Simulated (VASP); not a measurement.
A run of VASP 6.6.1 is set up as follows.

INCAR

```
SYSTEM = Si
ALGO = Normal
EDIFF = 1E-6
ENCUT = 500
GGA = PE
GGA_COMPAT = .False.
ISIF = 2
ISMEAR = 0
LASPH = .True.
LCHARG = .False.
LREAL = .False.
LWAVE = .False.
NBANDS = 11
NELM = 120
PREC = Accurate
SIGMA = 0.01
```

The input KPOINTS:

```
k-points
0
Gamma
  6 6 6
  0 0 0
```

The input POSCAR:

```
Si
1.0
    0.0000000000      2.7350000000      2.7350000000
    2.7350000000      0.0000000000      2.7350000000
    2.7350000000      2.7350000000      0.0000000000
Si
2
Direct
    0.0000000000      0.0000000000      0.0000000000
    0.2530000000      0.2510000000      0.2480000000
```

Potentials or basis: VASP PAW PBE potentials, release 64 (Si).

The run is started by

```bash
$ cat potpaw_PBE.64/Si/POTCAR > POTCAR
$ mpirun -np 1 vasp_std > vasp.out
```

Estimate the largest force.

0.153 eV/Å.

Predict the band gap on the k mesh.

0.67 eV (least direct gap 2.47 eV).

Predict the pressure.

0.0 GPa.

Forces in eV/Å, atoms in the order of the input:
```
Si  -0.037  0.037  0.144
Si   0.037 -0.037 -0.144
```

A k mesh can miss the band edges.

Cost: the PBE single point behind this (2 atoms in its input) took 32 s (wall time) on one MPI rank of Intel Xeon (Emerald Rapids). The host was shared with other jobs.
